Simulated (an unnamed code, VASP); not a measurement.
## Ti3WN4: VASP beside the unnamed code

```
Ti W N
1.0
     2.88449    0.00000    0.00000
    -1.44225    2.49804    0.00000
     0.00000    0.00000   11.04403
Ti W N
3 1 4
Direct
  0.33333 0.66667 0.74276
  0.33333 0.66667 0.25724
  0.33333 0.66667 0.50000
  0.33333 0.66667 0.00000
  0.00000 0.00000 0.62439
  0.00000 0.00000 0.87910
  0.00000 0.00000 0.12090
  0.00000 0.00000 0.37561
```

Alike in both runs: functional PBE; k mesh 6 × 6 × 2; occupations gaussian, width 0.1 eV; collinear spin.

The unnamed code relaxed the structure, and its values are those at the end. VASP's run is a single point on that final structure, the one shown.

|  | VASP | unnamed code |
| --- | --- | --- |
| version | VASP 6.6.1 | unnamed code |
| potentials or method | VASP PAW PBE potentials, release 64 (Ti_sv, W_sv, N) | scalar-relativistic, plane waves, PAW |
| plane-wave cutoff (eV) | 600 | 420 |
| valence electrons in the cell | 70 | 70 |

The unnamed code gave:

```
gap on the k mesh at the Fermi level (eV)                     : none
pressure (GPa)                                                : 0.0
rms of the force components (eV/Å)                            : 0.002
net moment per atom (μB)                                      : 0.18
size of the moment on the site where the two differ most (μB) : 0.36
```

**Question.** Which values does VASP return?

**Answer.** gap on the k mesh at the Fermi level (eV): none; pressure (GPa): 0.6; rms of the force components (eV/Å): 0.019; net moment per atom (μB): 0.18; size of the moment on the site where the two differ most (μB): 0.47.

Site moments also hang on the region over which each program counts them. A gap of «none» marks a metal or a gap that the smearing closes. The functional is the same, so the differences come from potentials, cutoffs and numerics.

The k mesh is coarse, so the values compare programs but aren't converged. Neither program's run includes spin-orbit coupling.

How long it took:

- unnamed code: 159 s of wall time on 1 thread of an Arm Neoverse V1, started by `dft run input.yaml --threads 1 --pin off --max-ram 2560MiB --backend cpu --events-out ev --progress --plain --runs-dir out`.

Each run was timed once on a host shared with other jobs, which can slow it. The unnamed code's time covers its whole relaxation, of 8 steps. The unnamed code was a development build.
